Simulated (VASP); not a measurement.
# W (Im-3m) in VASP: single point with PBE

Aim: the single point of W with PBE.

All numbers are computed with VASP 6.6.1; they aren't measurements. Logs are shortened: lines on timing, memory, paths and dates and some standing lists are left out, and cuts for length are marked.

### Step 1. The cell of the first run

The structure is cubic, space group Im-3m (No. 229). Conventional cell: a = 3.184 Å, b = 3.184 Å, c = 3.184 Å, α = 90.00°, β = 90.00°, γ = 90.00°. W (site symmetry m-3m) has 14 W at 2.76 to 3.18 Å within 3.6 Å.

### Step 2. Single point, PBE

INCAR reads:

```
SYSTEM = W
ALGO = Normal
EDIFF = 1E-6
ENCUT = 500
GGA = PE
GGA_COMPAT = .FALSE.
ISIF = 2
ISMEAR = 0
LASPH = .TRUE.
LCHARG = .FALSE.
LREAL = .FALSE.
LWAVE = .FALSE.
NBANDS = 13
NELM = 120
PREC = Accurate
SIGMA = 0.1
```

KPOINTS reads:

```
k-points
0
G
  18 18 18
  0 0 0
```

POSCAR reads:

```
W
1.0
   -1.5917894846      1.5917894846      1.5917894846
    1.5917894846     -1.5917894846      1.5917894846
    1.5917894846      1.5917894846     -1.5917894846
W
1
Direct
    0.0000000000      0.0000000000      0.0000000000
```

Potentials or basis: VASP PAW PBE potentials, release 64 (W_sv).

The run is started by

```sh
> cat potpaw_PBE.64/W_sv/POTCAR > POTCAR
> mpirun -np 1 vasp_std > vasp.out
```

OUTCAR:

```text
SYSTEM = W
   EDIFF = 1E-6
   ENCUT = 500
   GGA = PE
   ISIF = 2
   ISMEAR = 0
   LASPH = .TRUE.
   LREAL = .FALSE.
   NELM = 120
   PREC = Accurate

 ion  position               nearest neighbor table
   1  0.000  0.000  0.000-

  LATTYP: Found a body centered cubic cell.
 ALAT       =     3.1835789692

  Lattice vectors:

 A1 = (  -1.5917894846,   1.5917894846,   1.5917894846)
 A2 = (   1.5917894846,  -1.5917894846,   1.5917894846)
 A3 = (   1.5917894846,   1.5917894846,  -1.5917894846)

Analysis of symmetry for initial positions (statically):
=====================================================================
 Subroutine PRICEL returns:
 Original cell was already a primitive cell.

 Routine SETGRP: Setting up the symmetry group for a
 body centered cubic supercell.

 Subroutine GETGRP returns: Found 48 space group operations
 (whereof 48 operations were pure point group operations)
 out of a pool of 48 trial point group operations.

The static configuration has the point symmetry O_h .

Analysis of symmetry for dynamics (positions and initial velocities):
=====================================================================
 Subroutine PRICEL returns:
 Original cell was already a primitive cell.

 Routine SETGRP: Setting up the symmetry group for a
 body centered cubic supercell.

 Subroutine GETGRP returns: Found 48 space group operations
 (whereof 48 operations were pure point group operations)
 out of a pool of 48 trial point group operations.

The dynamic configuration has the point symmetry O_h .

 Subroutine INISYM returns: Found 48 space group operations
 (whereof 48 operations are pure point group operations),
 and found     1 'primitive' translations

----------------------------------------------------------------------------------------

                                     Primitive cell

  volume of cell :      16.1331

  direct lattice vectors                    reciprocal lattice vectors
    -1.591789485  1.591789485  1.591789485     0.000000000  0.314111888  0.314111888
     1.591789485 -1.591789485  1.591789485     0.314111888  0.000000000  0.314111888
     1.591789485  1.591789485 -1.591789485     0.314111888  0.314111888  0.000000000

  length of vectors
     2.757060262  2.757060262  2.757060262     0.444221292  0.444221292  0.444221292

  position of ions in fractional coordinates (direct lattice)
     0.000000000  0.000000000  0.000000000

  ion indices of the primitive-cell ions
   primitive index   ion index
                 1           1

----------------------------------------------------------------------------------------

 KPOINTS: k-points

Automatic generation of k-mesh.
 Grid dimensions read from file:
 generate k-points for:   18   18   18

 Generating k-lattice:

  Cartesian coordinates                     Fractional coordinates (reciprocal lattice)
     0.000000000  0.017450660  0.017450660     0.055555556  0.000000000  0.000000000
     0.017450660  0.000000000  0.017450660     0.000000000  0.055555556  0.000000000
     0.017450660  0.017450660  0.000000000     0.000000000  0.000000000  0.055555556

  Length of vectors
     0.024678961  0.024678961  0.024678961

  Shift w.r.t. Gamma in fractional coordinates (k-lattice)
     0.000000000  0.000000000  0.000000000

 Subroutine IBZKPT returns following result:
 ===========================================

 Found    195 irreducible k-points:

 Following reciprocal coordinates:
            Coordinates               Weight
  0.000000  0.000000  0.000000      1.000000
  0.055556  0.000000  0.000000     12.000000
  0.111111  0.000000  0.000000     12.000000
  0.166667  0.000000  0.000000     12.000000
  0.222222  0.000000  0.000000     12.000000
  0.277778  0.000000  0.000000     12.000000
[... 16 lines left out ...]
  0.333333  0.111111 -0.000000     48.000000
  0.388889  0.111111  0.000000     48.000000
 [... further k-points ...]
   k-points           NKPTS =    195   k-points in BZ     NKDIM =    195   number of bands    NBANDS=     13
   number of dos      NEDOS =    301   number of ions     NIONS =      1
   total plane-waves  NPLWV =   8000
   dimension x,y,z NGX =    20 NGY =   20 NGZ =   20
   dimension x,y,z NGXF=    40 NGYF=   40 NGZF=   40
   ions per type =               1
   NGX,Y,Z   is equivalent  to a cutoff of  12.06, 12.06, 12.06 a.u.
   NGXF,Y,Z  is equivalent  to a cutoff of  24.12, 24.12, 24.12 a.u.
 SYSTEM =  W
   PREC   = accura    normal or accurate (medium, high low for compatibility)
   ISTART =      0    job   : 0-new  1-cont  2-samecut
   ICHARG =      2    charge: 1-file 2-atom 10-const
   ISPIN  =      1    spin polarized calculation?
   LNONCOLLINEAR =      F non collinear calculations
   LSORBIT =      F    spin-orbit coupling
   LASPH  =      T    aspherical Exc in radial PAW
   ENCUT  =  500.0 eV  36.75 Ry    6.06 a.u.   5.03  5.03  5.03*2*pi/ulx,y,z
   NELM   =    120;   NELMIN=  2; NELMDL= -5     # of ELM steps
   EDIFF  = 0.1E-05   stopping-criterion for ELM
   LREAL  =      F    real-space projection
   EDIFFG = 0.1E-04   stopping-criterion for IOM
   NSW    =      0    number of steps for IOM
   IBRION =     -1    ionic relax: 0-MD 1-quasi-New 2-CG
   NFREE  =      0    steps in history (QN), initial steepest desc. (CG)
   ISIF   =      2    stress and relaxation
   ISYM   =      2    0-nonsym 1-usesym 2-fastsym
   POTIM  = 0.5000    time-step for ionic-motion
   TEBEG  =    0.0;   TEEND  =   0.0 temperature during run
   PSTRESS=    0.0 pullay stress
   NELECT =      14.0000    total number of electrons
   NUPDOWN=      -1.0000    fix difference up-down
   EMIN   =  10.00;   EMAX   =-10.00  energy-range for DOS
   EFERMI =   0.00;   METHOD = LEGACY
   ISMEAR =     0;   SIGMA  =   0.10  broadening in eV -4-tet -1-fermi 0-gaus
   EFERMI_NEDOS =   21; number of points for ismear=-14 and -15
   IALGO  =     38    algorithm
   IMIX   =      4    mixing-type and parameters
     AMIX     =   0.40;   BMIX     =  1.00
     AMIX_MAG =   1.60;   BMIX_MAG =  1.00
  volume/ion in A,a.u.               =      16.13       108.87
  Fermi-wavevector in a.u.,A,eV,Ry     =   1.561512  2.950829 33.175337  2.438318
  Thomas-Fermi vector in A             =   2.664566
   LORBIT       =      0    0 simple, 1 ext, 2 COOP (PROOUT), +10 PAW based schemes
   GGA     = PE    functional components
   LHFCALC =     F    Hartree Fock is set to
   AEXX    =    0.0000 exact exchange contribution
   IVDW    =     0    specifies the selected vdW correction
   LEPSILON=     F    determine dielectric tensor
   LRPA    =     F    only Hartree local field effects (RPA)
 non-spin polarized calculation
 Gauss-broadening in eV      SIGMA  =   0.10
  energy-cutoff  :      500.00
  volume of cell :       16.13
 maximum number of plane-waves:       420
   NGX =  9   NGY =  9   NGZ =  9

 number of electron      14.0000000 magnetization

 Free energy of the ion-electron system (eV)
  ---------------------------------------------------
  ext. energy  EPLUGINS =         0.00000000
  ---------------------------------------------------
  free energy    TOTEN  =       -12.95106978 eV

  energy without entropy =      -12.94749761  energy(sigma->0) =      -12.94928370

 E-fermi :  11.1893     XC(G=0): -13.5407

 val. band max:       11.1851388560   @ k =  -0.2778   0.3333   0.2222
 cond. band min:      11.2013932764   @ k =   0.5000   0.5000   0.2222
 fundamental gap:      0.0162544204
 Fermi energy:        11.1892716798

 k-point     1 :       0.0000    0.0000    0.0000
  band No.  band energies     occupation
      1     -63.0112      2.00000
      2     -26.5989      2.00000
      3     -26.5989      2.00000
      4     -26.5989      2.00000
      5       1.6508      2.00000
      6       9.9933      2.00000
      7       9.9933      2.00000
      8       9.9933      2.00000
      9      13.4126      0.00000
     10      13.4126      0.00000
     11      25.6669      0.00000
     12      25.6669      0.00000
     13      25.6669      0.00000

 k-point     2 :       0.0556    0.0000    0.0000
  band No.  band energies     occupation
      1     -63.0076      2.00000
      2     -26.6385      2.00000
      3     -26.6113      2.00000
      4     -26.5991      2.00000
      5       1.7976      2.00000
      6       9.9039      2.00000
      7       9.9735      2.00000
      8      10.1342      2.00000
      9      13.2690      0.00000
     10      13.4134      0.00000
     11      25.7922      0.00000
     12      25.9167      0.00000
     13      26.0250      0.00000

 k-point     3 :       0.1111    0.0000    0.0000
  band No.  band energies     occupation
      1     -62.9969      2.00000
      2     -26.7513      2.00000
      3     -26.6468      2.00000
      4     -26.5996      2.00000
      5       2.2219      2.00000
      6       9.6572      2.00000
      7       9.8875      2.00000
      8      10.5528      2.00000
      9      12.9604      0.00000
     10      13.4231      0.00000
     11      26.1054      0.00000
     12      26.6437      0.00000
     13      26.9371      0.00000
[... 305 lines left out ...]
 k-point    23 :       0.3333    0.1111   -0.0000
  band No.  band energies     occupation
      1     -62.8974      2.00000
      2     -27.6555      2.00000
      3     -26.9865      2.00000
      4     -26.6575      2.00000
      5       5.4486      2.00000
      6       7.9948      2.00000
      7       9.8649      2.00000
      8      13.0972      0.00000
      9      14.2515      0.00000
     10      16.4467      0.00000
     11      22.9964      0.00000
     12      24.4160      0.00000
     13      28.7512      0.00000

 k-point    24 :       0.3889    0.1111    0.0000
  band No.  band energies     occupation
      1     -62.8871      2.00000
      2     -27.7389      2.00000
      3     -27.0278      2.00000
      4     -26.6589      2.00000
      5       5.4561      2.00000
      6       7.8559      2.00000
      7      10.5770      2.00000
      8      13.1786      0.00000
      9      14.4730      0.00000
     10      17.4665      0.00000
     11      21.8664      0.00000
     12      23.6671      0.00000
     13      27.7493      0.00000

 [... further k-points ...]
[... 5 lines left out ...]
  --------------------------------------------------------------------------------------
  -------------------------------------------------------------------------------------
  Total        0.0473672      0.0473672      0.0473672     -0.0000000     -0.0000000      0.0000000
  in kB        4.7040461      4.7040461      4.7040461     -0.0000000     -0.0000000      0.0000000
  external PRESSURE =       4.7040461 kB  Pullay stress =       0.0000000 kB

 VOLUME and BASIS-vectors are now :
 -----------------------------------------------------------------------------
  energy-cutoff  :      500.00
  volume of cell :       16.13
      direct lattice vectors                 reciprocal lattice vectors
    -1.591789485  1.591789485  1.591789485     0.000000000  0.314111888  0.314111888
     1.591789485 -1.591789485  1.591789485     0.314111888  0.000000000  0.314111888
     1.591789485  1.591789485 -1.591789485     0.314111888  0.314111888  0.000000000

 POSITION                                       TOTAL-FORCE (eV/Angst)
 -----------------------------------------------------------------------------------
      0.00000      0.00000      0.00000         0.000000     -0.000000      0.000000
 -----------------------------------------------------------------------------------
    total drift:                                0.000000     -0.000000      0.000000

  FREE ENERGIE OF THE ION-ELECTRON SYSTEM (eV)
  ---------------------------------------------------
  free  energy   TOTEN  =       -12.9510697848 eV

  energy  without entropy=      -12.9474976118  energy(sigma->0) =      -12.94928370
```

Wall time 28 s (1 thread of Intel Xeon (Emerald Rapids), shared host); peak memory 0.15 GiB.

Results:

* Free energy: -12.9511 eV
* Pressure: 0.5 GPa
* Band gap on the k mesh: zero (bands 7 and 8 overlap by 6.24 eV)

Caveat: spin-orbit coupling is left out, which moves the levels of the heavy elements.
